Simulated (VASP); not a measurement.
A run of VASP 6.6.1:

INCAR

```
ALGO = Normal
EDIFF = 1E-6
ENCUT = 520
GGA = PS
ISIF = 2
ISMEAR = -1
ISPIN = 2
LASPH = T
LCHARG = F
LMAXMIX = 4
LORBIT = 11
LREAL = F
LWAVE = F
MAGMOM = 1.5 1
NBANDS = 24
NELM = 150
PREC = Accurate
SIGMA = 0.05
```

File KPOINTS:

```
k-points
0
Gamma
  15 15 15
```

File POSCAR:

```
NiRh
1.0
    1.1992479332      0.6923861170      3.7522632071
   -1.1992479332      0.6923861170      3.7522632071
    0.0000000000     -1.3847722341      3.7522632071
Ni Rh
1 1
Direct
    0.0000000000      0.0000000000      0.0000000000
    0.5000000000      0.5000000000      0.5000000000
```

Potentials or basis: VASP PAW PBE potentials, release 64 (Ni, Rh_pv).

Run with:

```sh
$ cat potpaw_PBE.64/Ni/POTCAR potpaw_PBE.64/Rh_pv/POTCAR > POTCAR
$ mpirun -np 1 vasp_std > vasp.out
```

Hardware: 1 thread of Intel(R) Xeon(R) Platinum 8259CL CPU @ 2.50GHz (Skylake/Cascade Lake), on a shared host.

Question: Estimate the wall time of this run.

Answer: Run time: 9 min on 1 thread of Intel(R) Xeon(R) Platinum 8259CL CPU @ 2.50GHz (Skylake/Cascade Lake), on a shared host, peak memory 0.38 GiB. Counts: scf iterations 14, k points 344.
